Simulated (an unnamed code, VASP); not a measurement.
K: VASP beside the unnamed code

```
CELL_PARAMETERS angstrom
-2.52419 2.52419 2.52419
2.52419 -2.52419 2.52419
2.52419 2.52419 -2.52419
ATOMIC_POSITIONS crystal
K 0.00000 0.00000 0.00000
```

Alike in both runs: task single point; functional LDA; k mesh 9 × 9 × 9; occupations methfessel-paxton of order 1, width 0.01 eV; no spin polarisation.

|  | VASP | unnamed code |
| --- | --- | --- |
| version | VASP 6.6.1 | unnamed code |
| potentials or method | VASP PAW LDA potentials, release 64 (K_sv), cutoff 520 eV | plane waves (420 eV) with PAW, scalar-relativistic |
| valence electrons in the cell | 9 | 9 |

|  | VASP | unnamed code | unnamed code less VASP |
| --- | --- | --- | --- |
| pressure (GPa) | 0.0 | 0.0 | +0.02 |

LDA's correlation is that of Perdew and Zunger in VASP and of Perdew and Wang (1992) in the unnamed code.

How long it took:

- unnamed code: 0.65 s of wall time on 2 threads of an Arm Neoverse V2, started by `dft run input.yaml --threads 2 --pin off --max-ram 5120MiB --backend cpu --events-out ev --progress --plain --runs-dir out`.

Each run was timed once on a shared host, so it is rough. A time includes anything else that the run computed. The unnamed code was a development build.
